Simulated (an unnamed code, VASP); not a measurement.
This is a calculation of I for the unnamed code.

The input input.yaml:

```yaml
crystal:
  lattice:
    - [0.0, 2.3656004428, 3.9098401324]
    - [2.1922454667, 0.0, 3.9098401324]
    - [2.1922454667, 2.3656004428, 0.0]
  atoms:
    - { symbol: I, position: [0.0, 0.0, 0.0] }
kpoints:
  mp_grid: { grid: [9, 9, 9] }
scf:
  occupations: { method: fermi_dirac, width: 0.05 }
hamiltonian:
  xc: pbesol
  dispersion: d4
  pseudopotentials: { kind: all_electron, lapw: { basis_error: 0.001 } }
output:
  forces: true
  stress: true
relax:
  f_tol: 0.01
  max_steps: 60
  cell: {}
```

Potentials or basis: all-electron LAPW, scalar-relativistic.

Command:

```sh
$ dft run input.yaml --threads 1 --pin off --max-ram 3072MiB --backend cpu --events-out ev --progress --plain --runs-dir out
```

Q: Translate it to VASP 6.6.1. Potentials there: VASP PAW PBE potentials, release 64 (I).

A: As run (the cutoff follows the program's own potentials):

The input INCAR:

```
SYSTEM = I
PREC = Accurate
ENCUT = 600
EDIFF = 1E-7
ISMEAR = -1
SIGMA = 0.05
LREAL = .False.
LASPH = .True.
NELM = 100
ALGO = Normal
ISIF = 3
LWAVE = .False.
LCHARG = .False.
GGA = PS
IVDW = 13
IBRION = 2
NSW = 80
EDIFFG = -0.01
```

Contents of KPOINTS:

```
regular mesh
0
Gamma
  9 9 9
  0 0 0
```

Contents of POSCAR:

```
I
1.0
    0.0000000000      2.3656004428      3.9098401324
    2.1922454667      0.0000000000      3.9098401324
    2.1922454667      2.3656004428      0.0000000000
I
1
Direct
    0.0000000000      0.0000000000      0.0000000000
```

Potentials or basis: VASP PAW PBE potentials, release 64 (I).

The run is started by

```sh
$ cat potpaw_PBE.64/I/POTCAR > POTCAR
$ mpirun -np 1 vasp_std > vasp.out
```

Both were run:

|  | VASP | unnamed code | unnamed code less VASP |
| --- | --- | --- | --- |
| relaxed volume (Å³/atom) | 34.78 | 34.87 | +0.089 |
| relaxed length of the cell vector where the two differ most in proportion (Å) | 4.164 | 4.175 | +0.0111 |

VASP's potentials were made for PBE, not for PBEsol. The unnamed code ran all-electron here, and VASP with PAW potentials.

Spin-orbit coupling is off throughout.

Cost of the runs:

|  | unnamed code | VASP |
| --- | --- | --- |
| wall time | 35 s | not given |
| run on | 1 thread | 1 core |
| processor | Intel Xeon Platinum 8488C (Sapphire Rapids) | Intel Xeon 6975P-C (Granite Rapids) |
| launch command | `dft run input.yaml --threads 1 --pin off --max-ram 3072MiB --backend cpu --events-out ev --progress --plain --runs-dir out` | `mpirun -np 1 vasp_std > vasp.out` |

Each time is that of a single run on a host shared with other jobs, which can slow it. The unnamed code's time covers its whole relaxation, of 9 steps. The unnamed code was a development build.
